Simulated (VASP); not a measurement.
# ZrS2 (P-3m1) in VASP: single point with HSE06

Aim: the single point of ZrS2 with HSE06.

All numbers are computed with VASP 6.6.1; they aren't measurements. Logs are shortened: lines on timing, memory, paths and dates and some standing lists are left out, and cuts for length are marked.

### Step 1. The cell of the first run

Symmetry: P-3m1, No. 164, trigonal system. Conventional cell: a = 3.674 Å, b = 3.674 Å, c = 5.857 Å, α = 90.00°, β = 90.00°, γ = 120.00°. Within 3.4 Å of Zr (site symmetry -3m) lie 6 S at 2.57 Å. Within 3.4 Å of S (site symmetry 3m) lie 3 Zr at 2.57 Å.

### Step 2. Single point, HSE06

Input file POSCAR:

```
ZrS2
1.0
    3.6743990811      0.0000000000      0.0000000000
   -1.8371995406      3.1821229478      0.0000000000
    0.0000000000      0.0000000000      5.8568562644
Zr S
1 2
Direct
    0.0000000000      0.0000000000      0.0000000000
    0.3333333333      0.6666666667      0.2462324605
    0.6666666667      0.3333333333      0.7537675395
```

Input file INCAR.step1:

```
SYSTEM = ZrS2
PREC = Accurate
ENCUT = 400
EDIFF = 1E-5
ISMEAR = 0
SIGMA = 0.01
LREAL = .False.
LASPH = .True.
NELM = 120
ALGO = Normal
ISIF = 2
LWAVE = .True.
LCHARG = .False.
NBANDS = 19
GGA = PE
GGA_COMPAT = .False.
```

Input file INCAR.step2:

```
SYSTEM = ZrS2
PREC = Accurate
ENCUT = 400
EDIFF = 1E-6
ISMEAR = 0
SIGMA = 0.01
LREAL = .False.
LASPH = .True.
NELM = 120
ALGO = Normal
ISIF = 2
LWAVE = .False.
LCHARG = .False.
GGA = PE
LHFCALC = .True.
HFSCREEN = 0.2079
PRECFOCK = Normal
NBANDS = 19
ISTART = 1
GGA_COMPAT = .False.
```

Input file KPOINTS:

```
regular mesh
0
Gamma
  6 6 4
  0 0 0
```

Potentials or basis: VASP PAW PBE potentials, release 64 (Zr_sv, S).

Run with:

```bash
cat potpaw_PBE.64/Zr_sv/POTCAR potpaw_PBE.64/S/POTCAR > POTCAR
cp INCAR.step1 INCAR
mpirun -np 1 vasp_std > vasp.out
cp INCAR.step2 INCAR
mpirun -np 1 vasp_std > vasp.out
```

OUTCAR:

```text
SYSTEM = ZrS2
   PREC = Accurate
   ENCUT = 400
   EDIFF = 1E-6
   ISMEAR = 0
   LREAL = .False.
   LASPH = .True.
   NELM = 120
   ISIF = 2
   GGA = PE
   LHFCALC = .True.
   HFSCREEN = 0.2079
   PRECFOCK = Normal
   ISTART = 1

 ion  position               nearest neighbor table
   1  0.000  0.000  0.000-   2 2.57   3 2.57   2 2.57   3 2.57   3 2.57   2 2.57
   2  0.333  0.667  0.246-   1 2.57   1 2.57   1 2.57
   3  0.667  0.333  0.754-   1 2.57   1 2.57   1 2.57

  LATTYP: Found a hexagonal cell.
 ALAT       =     3.6743990811
 C/A-ratio  =     1.5939630223

  Lattice vectors:

 A1 = (   3.6743990811,   0.0000000000,   0.0000000000)
 A2 = (  -1.8371995406,   3.1821229478,   0.0000000000)
 A3 = (   0.0000000000,   0.0000000000,   5.8568562644)

Analysis of symmetry for initial positions (statically):
=====================================================================
 Subroutine PRICEL returns:
 Original cell was already a primitive cell.

 Routine SETGRP: Setting up the symmetry group for a
 hexagonal supercell.

 Subroutine GETGRP returns: Found 12 space group operations
 (whereof 12 operations were pure point group operations)
 out of a pool of 24 trial point group operations.

The static configuration has the point symmetry D_3d.

Analysis of symmetry for dynamics (positions and initial velocities):
=====================================================================
 Subroutine PRICEL returns:
 Original cell was already a primitive cell.

 Routine SETGRP: Setting up the symmetry group for a
 hexagonal supercell.

 Subroutine GETGRP returns: Found 12 space group operations
 (whereof 12 operations were pure point group operations)
 out of a pool of 24 trial point group operations.

The dynamic configuration has the point symmetry D_3d.

 Subroutine INISYM returns: Found 12 space group operations
 (whereof 12 operations are pure point group operations),
 and found     1 'primitive' translations

----------------------------------------------------------------------------------------

                                     Primitive cell

  volume of cell :      68.4806

[... 89 lines left out ...]
   EDIFF  = 0.1E-05   stopping-criterion for ELM
   LREAL  =      F    real-space projection
   EDIFFG = 0.1E-04   stopping-criterion for IOM
   NSW    =      0    number of steps for IOM
   IBRION =     -1    ionic relax: 0-MD 1-quasi-New 2-CG
   NFREE  =      0    steps in history (QN), initial steepest desc. (CG)
   ISIF   =      2    stress and relaxation
   ISYM   =      3    0-nonsym 1-usesym 2-fastsym
   POTIM  = 0.5000    time-step for ionic-motion
   TEBEG  =    0.0;   TEEND  =   0.0 temperature during run
   PSTRESS=    0.0 pullay stress
   NELECT =      24.0000    total number of electrons
   NUPDOWN=      -1.0000    fix difference up-down
   EMIN   =  10.00;   EMAX   =-10.00  energy-range for DOS
   EFERMI =   0.00;   METHOD = LEGACY
   ISMEAR =     0;   SIGMA  =   0.01  broadening in eV -4-tet -1-fermi 0-gaus
   EFERMI_NEDOS =   21; number of points for ismear=-14 and -15
   IALGO  =     38    algorithm
   IMIX   =      1    mixing-type and parameters
     AMIX     =   0.40;   BMIX     =  1.00
     AMIX_MAG =   1.60;   BMIX_MAG =  1.00
  volume/ion in A,a.u.               =      22.83       154.04
  Fermi-wavevector in a.u.,A,eV,Ry     =   1.154222  2.181163 18.126064  1.332228
  Thomas-Fermi vector in A             =   2.290860
   LORBIT       =      0    0 simple, 1 ext, 2 COOP (PROOUT), +10 PAW based schemes
   GGA     = PE    functional components
   LHFCALC =     T    Hartree Fock is set to
   PRECFOCK=normal    Normal, Fast or Accurate (Low or Medium for compatibility)
   ENCUT4O =  -1.0   cutoff for four orbital integrals eV
   NKREDX  =     1    reduce k-point grid by
   NKREDY  =     1    reduce k-point grid by
   NKREDZ  =     1    reduce k-point grid by
   AEXX    =    0.2500 exact exchange contribution
   HFSCREEN=    0.2079 screening length (either q_TF or 0.3 A-1)
   HFSCREENC=   0.2079 screening length for correlation (either q_TF or 0.3 A-1)
   ENCUTFOCK=  -1.0 apply spherical cutoff to Coloumb kernel
   IVDW    =     0    specifies the selected vdW correction
   LEPSILON=     F    determine dielectric tensor
   LRPA    =     F    only Hartree local field effects (RPA)
 non-spin polarized calculation
 Gauss-broadening in eV      SIGMA  =   0.01
  energy-cutoff  :      400.00
  volume of cell :       68.48
 maximum number of plane-waves:      1254
  NGX = 18; NGY = 18; NGZ = 30

 number of electron      24.0000004 magnetization

 Free energy of the ion-electron system (eV)
  ---------------------------------------------------
  ext. energy  EPLUGINS =         0.00000000
  ---------------------------------------------------
  free energy    TOTEN  =       -25.41833762 eV

  energy without entropy =      -25.41833762  energy(sigma->0) =      -25.41833762

 E-fermi :   4.2882     XC(G=0):  -7.9443

 val. band max:        4.1416314052   @ k =   0.0000   0.0000   0.0000
 cond. band min:       5.8167445655   @ k =   0.5000  -0.0000   0.5000
 fundamental gap:      1.6751131602
 Fermi energy:         4.2882079365

 k-point     1 :       0.0000    0.0000    0.0000
  band No.  band energies     occupation
      1     -48.3428      2.00000
      2     -25.0170      2.00000
      3     -24.8352      2.00000
      4     -24.8352      2.00000
      5      -9.9940      2.00000
      6      -8.3171      2.00000
[... 505 lines left out ...]
      6      -8.5437      2.00000
[... 11 lines left out ...]
     18      13.3233      0.00000
     19      13.8578      0.00000

------------------------ aborting loop because EDIFF is reached ----------------------------------------

  FORCE on cell =-STRESS in cart. coord.  units (eV):
  Direction    XX          YY          ZZ          XY          YZ          ZX
  --------------------------------------------------------------------------------------
  -------------------------------------------------------------------------------------
  Total       -0.1076865     -0.1076865      0.1973064      0.0000000     -0.0000000     -0.0000000
  in kB       -2.5194404     -2.5194404      4.6161916      0.0000000     -0.0000000     -0.0000000
  external PRESSURE =      -0.1408964 kB  Pullay stress =       0.0000000 kB

 VOLUME and BASIS-vectors are now :
 -----------------------------------------------------------------------------
  energy-cutoff  :      400.00
  volume of cell :       68.48
      direct lattice vectors                 reciprocal lattice vectors
     3.674399081  0.000000000  0.000000000     0.272153345  0.157127807  0.000000000
    -1.837199541  3.182122948  0.000000000     0.000000000  0.314255614  0.000000000
     0.000000000  0.000000000  5.856856264     0.000000000  0.000000000  0.170740062

 POSITION                                       TOTAL-FORCE (eV/Angst)
 -----------------------------------------------------------------------------------
      0.00000      0.00000      0.00000        -0.000000      0.000000      0.000000
     -0.00000      2.12142      1.44215        -0.000000     -0.000000     -0.184854
      1.83720      1.06071      4.41471         0.000000      0.000000      0.184854
 -----------------------------------------------------------------------------------
    total drift:                               -0.000000      0.000000      0.000000

  FREE ENERGIE OF THE ION-ELECTRON SYSTEM (eV)
  ---------------------------------------------------
  free  energy   TOTEN  =       -25.4183376239 eV

  energy  without entropy=      -25.4183376239  energy(sigma->0) =      -25.41833762
```

OSZICAR.step1:

```text
N       E                     dE             d eps       ncg     rms          rms(c)
DAV:   1     0.143076411900E+03    0.14308E+03   -0.10384E+04   912   0.950E+02
DAV:   2    -0.150206806993E+02   -0.15810E+03   -0.15418E+03  1191   0.253E+02
DAV:   3    -0.233456899535E+02   -0.83250E+01   -0.82847E+01  1482   0.524E+01
DAV:   4    -0.235282168398E+02   -0.18253E+00   -0.18227E+00  1292   0.689E+00
DAV:   5    -0.235324391044E+02   -0.42223E-02   -0.42215E-02  1310   0.917E-01    0.159E+01
DAV:   6    -0.214482646182E+02    0.20842E+01   -0.60996E+00   994   0.139E+01    0.764E+00
DAV:   7    -0.213906556814E+02    0.57609E-01   -0.53635E-01  1229   0.395E+00    0.391E+00
DAV:   8    -0.213967537358E+02   -0.60981E-02   -0.88624E-02  1070   0.175E+00    0.628E-01
DAV:   9    -0.213964275900E+02    0.32615E-03   -0.12588E-02  1077   0.668E-01    0.532E-01
DAV:  10    -0.213967696380E+02   -0.34205E-03   -0.28242E-03  1066   0.358E-01    0.310E-01
DAV:  11    -0.213966575691E+02    0.11207E-03   -0.40078E-04  1063   0.127E-01    0.601E-02
DAV:  12    -0.213966822280E+02   -0.24659E-04   -0.98447E-05  1002   0.526E-02    0.423E-02
DAV:  13    -0.213966796412E+02    0.25869E-05   -0.70364E-06   653   0.134E-02
   1 F= -.21396680E+02 E0= -.21396680E+02  d E =-.159300-116
```

It took 85 min on 1 thread of Intel Xeon Platinum 8259CL at 2.50GHz (Skylake/Cascade Lake), shared host; peak memory 0.28 GiB.

Results:

```yaml
Free_energy: -25.4183 eV
Pressure: 0.0 GPa
Largest_force: 0.185 eV/Å
Band_gap_on_the_k_mesh: 1.68 eV (least direct gap 2.38 eV)
```

Forces in eV/Å, atoms in the order of the input:
```
Zr   0.000  0.000  0.000
S    0.000  0.000 -0.185
S    0.000  0.000  0.185
```

Caveat: the PAW data sets were made with another functional, which shifts forces and pressure a little; this functional lacks dispersion, which binds layers or chains, so the pressure and a relaxed spacing across them are unreliable.
